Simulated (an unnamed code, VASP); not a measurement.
One calculation of AlN, two programs

Contents of INCAR:

```
ALGO = Normal
EDIFF = 1E-6
ENCUT = 600
GGA = PS
GGA_COMPAT = F
ISIF = 2
ISMEAR = -1
LASPH = T
LCHARG = F
LREAL = F
LWAVE = F
NBANDS = 16
NELM = 120
PREC = Accurate
SIGMA = 0.02
```

File KPOINTS:

```
k-points
0
Gamma
  11 11 6
```

POSCAR

```
AlN
1.0
    3.1732221946      0.0000000000      0.0000000000
   -1.5866110973      2.7480910324      0.0000000000
    0.0000000000      0.0000000000      4.9780000000
Al N
2 2
Direct
    0.3333333333      0.6666666667      0.0000000000
    0.6666666667      0.3333333333      0.5000000000
    0.3333333333      0.6666666667      0.3850000000
    0.6666666667      0.3333333333      0.8850000000
```

Input for the unnamed code:

```yaml
crystal:
  lattice:
    - [3.1732221946, 0.0, 0.0]
    - [-1.5866110973, 2.7480910324, 0.0]
    - [0.0, 0.0, 4.978]
  atoms:
    - { symbol: Al, position: [0.3333333333, 0.6666666667, 0.0] }
    - { symbol: Al, position: [0.6666666667, 0.3333333333, 0.5] }
    - { symbol: "N", position: [0.3333333333, 0.6666666667, 0.385] }
    - { symbol: "N", position: [0.6666666667, 0.3333333333, 0.885] }
kpoints:
  mp_grid: { grid: [11, 11, 6] }
  band_path:
    path:
      - [0.0, 0.0, 0.0]
      - [0.5, 0.0, 0.0]
      - [0.3333333333, 0.3333333333, 0.0]
      - [0.0, 0.0, 0.0]
      - [0.0, 0.0, 0.5]
      - [0.5, 0.0, 0.5]
      - [0.3333333333, 0.3333333333, 0.5]
      - [0.0, 0.0, 0.5]
      - [0.5, 0.0, 0.5]
    npoints: 5
scf:
  occupations: { method: fermi_dirac, width: 0.02 }
hamiltonian:
  xc: pbesol
  pseudopotentials: { kind: all_electron, lapw: { basis_error: 0.001 } }
output:
  forces: true
  stress: true
  eigenvalues: true
```

Change from the starting cell: equal xx and yy strain of +2 %.

Alike in both runs: task single point; functional PBEsol; k mesh 11 × 11 × 6; occupations fermi-dirac, width 0.02 eV; no spin polarisation.

|  | VASP | unnamed code |
| --- | --- | --- |
| version | VASP 6.6.1 | unnamed code |
| potentials or method | VASP PAW PBE potentials, release 64 (Al, N), cutoff 600 eV | all-electron LAPW, scalar-relativistic |

```csv
,VASP,unnamed code,unnamed code less VASP
gap on the k mesh at the Fermi level (eV),3.70,3.70,-0.004
pressure (GPa),-7.3,-7.2,+0.14
"traceless stress, the component that is largest in VASP (GPa)",3.90,3.86,-0.041
rms of the force components (eV/Å),0.013,0.011,-0.0018
```

VASP's potentials were made for PBE, not for PBEsol. Atom by atom the forces differ by 0.002 eV/Å (rms over components). The unnamed code ran all-electron here, and VASP with PAW potentials.

Time and hardware:

|  | unnamed code | VASP |
| --- | --- | --- |
| wall time | 38 s | not given |
| run on | 1 thread | 1 core |
| processor | Arm Neoverse V2 | Intel Xeon 8259CL |
| launch command | `dft run input.yaml --threads 1 --pin off --max-ram 6144MiB --backend cpu --events-out ev --progress --plain --runs-dir out` | `mpirun -np 1 vasp_std > vasp.out` |

Each run was timed once on a shared host, so it is rough. A run may also have computed things that aren't shown. The unnamed code was a development build. These times show the scale of the cost.
